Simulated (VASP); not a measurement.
# Hf18H2O37 in VASP: single point with PBE+D3(BJ)

Aim: the single point of Hf18H2O37 with PBE+D3(BJ).

Program: VASP 6.6.1. These are calculated values, not measurements. Logs are shortened: lines on timing, memory, paths and dates and some standing lists are left out, and cuts for length are marked.

## 1. The cell of the first run

The cell holds a slab with vacuum, 57 atoms: a = 10.776 Å, b = 10.776 Å, c = 19.899 Å, α = 90.00°, β = 90.00°, γ = 60.00°.

## 2. Single point, PBE+D3(BJ)

Contents of INCAR:

```
ALGO = Normal
EDIFF = 1E-6
ENCUT = 520
GGA = PE
GGA_COMPAT = False
ISIF = 2
ISMEAR = 0
IVDW = 12
LASPH = True
LCHARG = False
LREAL = Auto
LWAVE = False
NBANDS = 236
NELM = 120
NELMDL = -8
PREC = Accurate
SIGMA = 0.03
```

Contents of KPOINTS:

```
k-points
0
Gamma
  1 1 1
```

Contents of POSCAR:

```
Hf18H2O37
1.0
   10.7763070000      0.0000000000      0.0000000000
    5.3881540000      9.3325560000      0.0000000000
    0.0000000000      0.0000000000     19.8994090000
Hf O H
18 37 2
Direct
    0.8888890036      0.2222219722      0.1624789962
    0.2222220276      0.2222219722      0.1624789962
    0.5555559796      0.2222219722      0.1624789962
    0.8888890224      0.5555559484      0.1624789962
    0.2222220464      0.5555559484      0.1624789962
    0.5555559984      0.5555559484      0.1624789962
    0.8888890594      0.8888889603      0.1624789962
    0.2222219906      0.8888889603      0.1624789962
    0.5555560354      0.8888889603      0.1624789962
   -0.0049411635      0.0029506386      0.3051000158
    0.3353477775      0.0027911968      0.3051147398
    0.6671686604     -0.0009929756      0.3038590744
   -0.0004717584      0.3342157283      0.3053061023
    0.3325738937      0.3276464668      0.3050076512
    0.6729126524      0.3279007380      0.3049329254
   -0.0002069627      0.6669494402      0.3052454975
    0.3213327080      0.6897217654      0.3104772609
    0.6662558568      0.6668082142      0.3051559973
    0.1091312288      0.4441536702      0.3440691128
    0.4804611279      0.3722119642      0.3629209290
    0.7797586864      0.4441393119      0.3442069561
    0.0951404870      0.7906169542      0.3423222268
    0.4472876131      0.7908191497      0.3430513941
    0.7790599025      0.7752672473      0.3450635142
    0.1091622128      0.1147315912      0.3443446486
    0.4442916641      0.1075144901      0.3440858470
    0.7815103738      0.1075444926      0.3440369008
    0.0000000000      0.0000000000      0.1993260202
    0.3333330240      0.0000000000      0.1993260202
    0.6666669760      0.0000000000      0.1993260202
    0.0000000370      0.3333330119      0.1993260202
    0.3333329682      0.3333330119      0.1993260202
    0.6666670130      0.3333330119      0.1993260202
   -0.0000000370      0.6666669881      0.1993260202
    0.3333329870      0.6666669881      0.1993260202
    0.6666670318      0.6666669881      0.1993260202
    0.8875991375      0.2235996227      0.2674064843
    0.2221175629      0.2234503602      0.2674499027
    0.5559001397      0.2214583015      0.2658777957
    0.8880356488      0.5568833447      0.2671373808
    0.2356388109      0.5513548486      0.2741605040
    0.5465934533      0.5516448013      0.2738694400
    0.8844947869      0.8893496058      0.2661983077
    0.2206442441      0.8925672667      0.2690529151
    0.5592752612      0.8891639118      0.2662697169
    0.7777779724      0.7777780278      0.1256320225
    0.1111109964      0.7777780278      0.1256320225
    0.4444440204      0.7777780278      0.1256320225
    0.7777780094      0.1111110397      0.1256320225
    0.1111109406      0.1111110397      0.1256320225
    0.4444439646      0.1111110397      0.1256320225
    0.7777779536      0.4444440516      0.1256320225
    0.1111109776      0.4444440516      0.1256320225
    0.4444440016      0.4444440516      0.1256320225
    0.3588869648      0.6179494664      0.4074769758
    0.3526348123      0.6746421881      0.4462240059
    0.4406941509      0.4548247018      0.3956867764
```

Potentials or basis: VASP PAW PBE potentials, release 64 (Hf_pv, O, H).

Run with:

```
cat potpaw_PBE.64/Hf_pv/POTCAR potpaw_PBE.64/O/POTCAR potpaw_PBE.64/H/POTCAR > POTCAR
mpirun -np 1 vasp_gam > vasp.out
```

OUTCAR:

```text
EDIFF = 1E-6
   ENCUT = 520
   GGA = PE
   ISIF = 2
   ISMEAR = 0
   IVDW = 12
   LASPH = True
   LREAL = Auto
   NELM = 120
   NELMDL = -8
   PREC = Accurate
 IVDW          = 12

 ion  position               nearest neighbor table
   1  0.889  0.222  0.162-  37 2.09  50 2.20  49 2.20  28 2.20  33 2.20  52 2.20  31 2.20  15 3.48
                            10 3.50  13 3.52   8 3.59   7 3.59   2 3.59   3 3.59   6 3.59   4 3.59
   2  0.222  0.222  0.162-  38 2.09  51 2.20  29 2.20  31 2.20  32 2.20  50 2.20  53 2.20  14 3.48
                            11 3.50  13 3.52   1 3.59   8 3.59   4 3.59   9 3.59   3 3.59   5 3.59
   3  0.556  0.222  0.162-  39 2.06  30 2.20  49 2.20  54 2.20  33 2.20  51 2.20  32 2.20  12 3.50
                            15 3.52  14 3.52   9 3.59   1 3.59   7 3.59   2 3.59   5 3.59   6 3.59
   4  0.889  0.556  0.162-  40 2.08  53 2.20  36 2.20  34 2.20  46 2.20  52 2.20  31 2.20  13 3.51
                            16 3.52  18 3.52   9 3.59   6 3.59   5 3.59   7 3.59   2 3.59   1 3.59
   5  0.222  0.556  0.162-  54 2.20  35 2.20  47 2.20  34 2.20  53 2.20  32 2.20  41 2.23  16 3.52
                            14 3.55   7 3.59   8 3.59   4 3.59   6 3.59   3 3.59   2 3.59  17 3.67
   6  0.556  0.556  0.162-  52 2.20  48 2.20  36 2.20  33 2.20  35 2.20  54 2.20  42 2.22  18 3.51
                            15 3.54   4 3.59   9 3.59   1 3.59   8 3.59   5 3.59   3 3.59  17 3.67
   7  0.889  0.889  0.162-  43 2.06  47 2.20  34 2.20  28 2.20  46 2.20  49 2.20  30 2.20  12 3.49
                            10 3.50  16 3.52   8 3.59   5 3.59   1 3.59   9 3.59   3 3.59   4 3.59
   8  0.222  0.889  0.162-  44 2.12  47 2.20  35 2.20  28 2.20  48 2.20  50 2.20  29 2.20  17 3.48
                            11 3.54  10 3.54   7 3.59   1 3.59   5 3.59   2 3.59   6 3.59   9 3.59
   9  0.556  0.889  0.162-  45 2.07  46 2.20  36 2.20  30 2.20  51 2.20  48 2.20  29 2.20  12 3.49
[... 44 lines left out ...]
  44  0.221  0.893  0.269-  17 2.06   8 2.12  11 2.22  10 2.22
  45  0.559  0.889  0.266-   9 2.07  12 2.17  18 2.22  11 2.23
  46  0.778  0.778  0.126-   9 2.20   7 2.20   4 2.20
  47  0.111  0.778  0.126-   7 2.20   8 2.20   5 2.20
  48  0.444  0.778  0.126-   8 2.20   6 2.20   9 2.20
  49  0.778  0.111  0.126-   1 2.20   3 2.20   7 2.20
  50  0.111  0.111  0.126-   1 2.20   2 2.20   8 2.20
  51  0.444  0.111  0.126-   2 2.20   9 2.20   3 2.20
  52  0.778  0.444  0.126-   6 2.20   1 2.20   4 2.20
  53  0.111  0.444  0.126-   4 2.20   2 2.20   5 2.20
  54  0.444  0.444  0.126-   5 2.20   3 2.20   6 2.20
  55  0.359  0.618  0.407-  56 0.96  17 2.04
  56  0.353  0.675  0.446-  55 0.96
  57  0.441  0.455  0.396-  20 1.01

  LATTYP: Found a hexagonal cell.
 ALAT       =    10.7763075782
 C/A-ratio  =     1.8465888112

  Lattice vectors:

 A1 = (  -5.3881540000,  -9.3325560000,   0.0000000000)
 A2 = (  10.7763070000,   0.0000000000,   0.0000000000)
 A3 = (   0.0000000000,   0.0000000000,  19.8994090000)

Analysis of symmetry for initial positions (statically):
=====================================================================
 Subroutine PRICEL returns:
 Original cell was already a primitive cell.

 Routine SETGRP: Setting up the symmetry group for a
 hexagonal supercell.

 Subroutine GETGRP returns: Found  1 space group operations
 (whereof  1 operations were pure point group operations)
 out of a pool of 24 trial point group operations.

The static configuration has the point symmetry C_1 .

Analysis of symmetry for dynamics (positions and initial velocities):
=====================================================================
 Subroutine PRICEL returns:
 Original cell was already a primitive cell.

 Routine SETGRP: Setting up the symmetry group for a
 hexagonal supercell.

 Subroutine GETGRP returns: Found  1 space group operations
 (whereof  1 operations were pure point group operations)
 out of a pool of 24 trial point group operations.

The dynamic configuration has the point symmetry C_1 .

 Subroutine INISYM returns: Found  1 space group operations
 (whereof  1 operations are pure point group operations),
 and found     1 'primitive' translations

----------------------------------------------------------------------------------------

                                     Primitive cell

  volume of cell :    2001.2933

  direct lattice vectors                    reciprocal lattice vectors
    10.776307000  0.000000000  0.000000000     0.092796168 -0.053575896  0.000000000
[... 130 lines left out ...]
 Grid dimensions read from file:
 generate k-points for:    1    1    1

 Generating k-lattice:

  Cartesian coordinates                     Fractional coordinates (reciprocal lattice)
     0.092796168 -0.053575896  0.000000000     1.000000000  0.000000000  0.000000000
     0.000000000  0.107151781  0.000000000     0.000000000  1.000000000  0.000000000
     0.000000000  0.000000000  0.050252749     0.000000000  0.000000000  1.000000000

  Length of vectors
     0.107151787  0.107151781  0.050252749

  Shift w.r.t. Gamma in fractional coordinates (k-lattice)
     0.000000000  0.000000000  0.000000000

 Subroutine IBZKPT returns following result:
 ===========================================

 Found      1 irreducible k-points:

 Following reciprocal coordinates:
            Coordinates               Weight
  0.000000  0.000000  0.000000      1.000000
   k-points           NKPTS =      1   k-points in BZ     NKDIM =      1   number of bands    NBANDS=    236
   number of dos      NEDOS =    301   number of ions     NIONS =     57
   total plane-waves  NPLWV = 960000
   dimension x,y,z NGX =    80 NGY =   80 NGZ =  150
   dimension x,y,z NGXF=   160 NGYF=  160 NGZF=  300
   ions per type =              18  37   2
   NGX,Y,Z   is equivalent  to a cutoff of  12.34, 12.34, 12.53 a.u.
   NGXF,Y,Z  is equivalent  to a cutoff of  24.68, 24.68, 25.06 a.u.
 SYSTEM =  unknown system
   PREC   = accura    normal or accurate (medium, high low for compatibility)
   ISTART =      0    job   : 0-new  1-cont  2-samecut
   ICHARG =      2    charge: 1-file 2-atom 10-const
   ISPIN  =      1    spin polarized calculation?
   LNONCOLLINEAR =      F non collinear calculations
   LSORBIT =      F    spin-orbit coupling
   LASPH  =      T    aspherical Exc in radial PAW
   ENCUT  =  520.0 eV  38.22 Ry    6.18 a.u.  20.04 20.04 37.00*2*pi/ulx,y,z
   NELM   =    120;   NELMIN=  2; NELMDL= -8     # of ELM steps
   EDIFF  = 0.1E-05   stopping-criterion for ELM
   LREAL  =      T    real-space projection
   EDIFFG = 0.1E-04   stopping-criterion for IOM
   NSW    =      0    number of steps for IOM
   IBRION =     -1    ionic relax: 0-MD 1-quasi-New 2-CG
   NFREE  =      0    steps in history (QN), initial steepest desc. (CG)
   ISIF   =      2    stress and relaxation
   ISYM   =      2    0-nonsym 1-usesym 2-fastsym
   POTIM  = 0.5000    time-step for ionic-motion
   TEBEG  =    0.0;   TEEND  =   0.0 temperature during run
   PSTRESS=    0.0 pullay stress
   NELECT =     404.0000    total number of electrons
   NUPDOWN=      -1.0000    fix difference up-down
   EMIN   =  10.00;   EMAX   =-10.00  energy-range for DOS
   EFERMI =   0.00;   METHOD = LEGACY
   ISMEAR =     0;   SIGMA  =   0.03  broadening in eV -4-tet -1-fermi 0-gaus
   EFERMI_NEDOS =   21; number of points for ismear=-14 and -15
   IALGO  =     38    algorithm
   IMIX   =      4    mixing-type and parameters
     AMIX     =   0.40;   BMIX     =  1.00
     AMIX_MAG =   1.60;   BMIX_MAG =  1.00
  volume/ion in A,a.u.               =      35.11       236.94
  Fermi-wavevector in a.u.,A,eV,Ry     =   0.960355  1.814807 12.548399  0.922281
  Thomas-Fermi vector in A             =   2.089632
   LORBIT       =      0    0 simple, 1 ext, 2 COOP (PROOUT), +10 PAW based schemes
   GGA     = PE    functional components
   LHFCALC =     F    Hartree Fock is set to
   AEXX    =    0.0000 exact exchange contribution
   IVDW    =    12    specifies the selected vdW correction
   LEPSILON=     F    determine dielectric tensor
   LRPA    =     F    only Hartree local field effects (RPA)
 non-spin polarized calculation
 Gauss-broadening in eV      SIGMA  =   0.03
  energy-cutoff  :      520.00
  volume of cell :     2001.29
 maximum number of plane-waves:     26902
   NGX = 41   NGY = 41   NGZ = 73

 number of electron     404.0000000 magnetization

 Free energy of the ion-electron system (eV)
  ---------------------------------------------------
  ext. energy  EPLUGINS =         0.00000000
  ---------------------------------------------------
  free energy    TOTEN  =      -548.66799947 eV

  energy without entropy =     -548.66799947  energy(sigma->0) =     -548.66799947

 E-fermi :  -3.0961     XC(G=0):  -4.2947

 val. band max:       -3.3359199605   @ k =   0.0000   0.0000   0.0000
 cond. band min:       0.9648476629   @ k =   0.0000   0.0000   0.0000
 fundamental gap:      4.3007676234
 Fermi energy:        -3.0961270207

 k-point     1 :       0.0000    0.0000    0.0000
  band No.  band energies     occupation
      1     -33.3945      2.00000
      2     -33.3631      2.00000
      3     -33.3370      2.00000
      4     -33.3215      2.00000
      5     -33.3180      2.00000
      6     -33.3060      2.00000
[... 206 lines left out ...]
    213       1.3163      0.00000
    214       1.3543      0.00000
 [bands above 214 left out]

------------------------ aborting loop because EDIFF is reached ----------------------------------------

 Edisp (eV)   -8.26006

 E8    (eV) :    -3.6986

  FORCE on cell =-STRESS in cart. coord.  units (eV):
  Direction    XX          YY          ZZ          XY          YZ          ZX
  --------------------------------------------------------------------------------------
  -------------------------------------------------------------------------------------
  Total     -70.42702   -61.27920    -4.68892    -0.02710     0.20447     0.11681
  in kB     -56.38183   -49.05835    -3.75381    -0.02170     0.16369     0.09351
  external pressure =      -36.40 kB  Pullay stress =        0.00 kB

 VOLUME and BASIS-vectors are now :
 -----------------------------------------------------------------------------
  energy-cutoff  :      520.00
  volume of cell :     2001.29
      direct lattice vectors                 reciprocal lattice vectors
    10.776307000  0.000000000  0.000000000     0.092796168 -0.053575896  0.000000000
     5.388154000  9.332556000  0.000000000     0.000000000  0.107151781  0.000000000
     0.000000000  0.000000000 19.899409000     0.000000000  0.000000000  0.050252749

 POSITION                                       TOTAL-FORCE (eV/Angst)
 -----------------------------------------------------------------------------------
     10.77631      2.07390      3.23324        -0.041534     -0.005243      0.278124
      3.59210      2.07390      3.23324         0.040789     -0.013159      0.287237
      7.18421      2.07390      3.23324        -0.002473     -0.062651      0.252209
     12.57236      5.18476      3.23324        -0.006536     -0.062450      0.417075
      5.38815      5.18476      3.23324         0.765984      0.123484      1.141159
      8.98026      5.18476      3.23324        -0.758346      0.129327      1.137884
[... 49 lines left out ...]
      7.43518      6.29614      8.87959         0.040668      0.050031      0.090731
      7.19972      4.24468      7.87393        -0.010872      0.072616      0.052795
 -----------------------------------------------------------------------------------
    total drift:                                0.025181     -0.002315      0.008636

  FREE ENERGIE OF THE ION-ELECTRON SYSTEM (eV)
  ---------------------------------------------------
  free  energy   TOTEN  =      -556.9280613345 eV

  energy  without entropy=     -556.9280613345  energy(sigma->0) =     -556.92806133
```

Wall time 16 min (1 thread of Intel Xeon 6975P-C (Granite Rapids), shared host); peak memory 1.7 GiB.

What came out:

| Item | Value |
| --- | --- |
| Free energy | -556.9281 eV |
| Largest force | 1.380 eV/Å |
| Band gap on the k mesh | 4.30 eV |
| Dispersion energy per atom | -0.145 eV |

Forces on the atoms (eV/Å):
```
Hf  -0.042 -0.005  0.278
Hf   0.041 -0.013  0.287
Hf  -0.002 -0.063  0.252
Hf  -0.007 -0.062  0.417
Hf   0.766  0.123  1.141
Hf  -0.758  0.129  1.138
Hf  -0.098  0.152  0.276
Hf   0.008 -0.491  0.512
Hf   0.088  0.150  0.278
Hf  -0.024 -0.022 -0.149
Hf   0.023 -0.017 -0.149
Hf   0.003 -0.008 -0.185
Hf   0.002  0.003 -0.159
Hf   0.016 -0.043 -0.134
Hf  -0.016 -0.048 -0.140
Hf  -0.023  0.033 -0.151
Hf  -0.013  0.028 -0.044
Hf   0.025  0.026 -0.156
O   -0.005 -0.007 -0.101
O    0.007 -0.081 -0.163
O    0.006 -0.004 -0.100
O    0.008  0.017 -0.109
O   -0.007  0.020 -0.106
O   -0.003 -0.004 -0.102
O    0.000  0.019 -0.092
O   -0.021  0.001 -0.114
O    0.019  0.002 -0.114
O   -0.003 -0.024  0.281
O    0.023 -0.015  0.257
O   -0.026  0.141 -0.233
O    0.008 -0.024  0.252
O   -0.201  0.180  0.159
O    0.181  0.179  0.145
O    0.635 -0.411  0.597
O   -0.009  0.433 -0.292
O   -0.630 -0.387  0.571
O   -0.010  0.003  0.001
O    0.019  0.000  0.002
O   -0.001 -0.009 -0.027
O    0.000 -0.003 -0.002
O   -0.015 -0.012 -0.004
O    0.022 -0.003  0.000
O   -0.007  0.002 -0.011
O    0.003 -0.027  0.007
O    0.010  0.001 -0.012
O   -0.002 -0.110 -0.366
O   -0.091 -0.018 -0.468
O    0.091 -0.008 -0.466
O    0.069  0.012 -0.408
O    0.003  0.041 -0.439
O   -0.074  0.009 -0.411
O    0.001  0.027 -0.427
O    0.001  0.029 -0.430
O   -0.005  0.045 -0.493
O   -0.017 -0.009 -0.241
H    0.041  0.050  0.091
H   -0.011  0.073  0.053
```

Levels at points of the mesh, in eV from the valence-band top:
| k point | band 198 | band 199 | band 200 | band 201 | band 202 | band 203 | band 204 | band 205 | band 206 | band 207 |
| --- | --- | --- | --- | --- | --- | --- | --- | --- | --- | --- |
| (0.00, 0.00, 0.00) | -0.18 | -0.17 | -0.16 | -0.09 | 0.00 | 4.30 | 4.32 | 4.45 | 4.49 | 4.53 |

Caveat: the k points lie up to 0.67 Å⁻¹ apart; there is no dipole correction, which matters where the two faces differ; spin-orbit coupling is left out, which moves the levels of the heavy elements.
